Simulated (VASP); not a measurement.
Pd: single point with PBEsol

Crystal: Pd.

```
Pd
1.0
     0.00000    1.93669    1.93669
     1.93669    0.00000    1.93669
     1.93669    1.93669    0.00000
Pd
1
Direct
  0.00000 0.00000 0.00000
```

```yaml
Program: VASP 6.6.1
Task: single point
Functional: PBEsol
Potentials_or_basis: VASP PAW PBE potentials, release 64 (Pd)
Cutoff: 500 eV
k_mesh: 12 × 12 × 12
Occupations: gaussian, width 0.1 eV
Spin: no spin polarisation
Dipole_correction: no
Further_INCAR_settings: ALGO = Normal; EDIFF = 1e-06; NBANDS = 11
```

```yaml
Pressure: -0.3 GPa
Band_gap_on_the_k_mesh: zero (bands 5 and 6 overlap by 1.62 eV)
```

Levels at points of the mesh, in eV from the Fermi level:
| k point | band 3 | band 4 | band 5 | band 6 | band 7 | band 8 |
| --- | --- | --- | --- | --- | --- | --- |
| (0.00, 0.00, 0.00) | -2.90 | -2.90 | -1.23 | -1.23 | 17.17 | 22.03 |
| (0.50, 0.00, 0.00) | -2.95 | 0.00 | 0.00 | 0.93 | 7.41 | 16.53 |
| (0.50, 0.50, 0.00) | -0.02 | 0.32 | 0.32 | 3.29 | 10.90 | 13.23 |

Wall time 9.1 s on 1 thread of Intel Xeon 8481C, on a shared host, peak memory 0.13 GiB.

Caveat: the PAW data sets were made with another functional, which shifts forces and pressure a little.
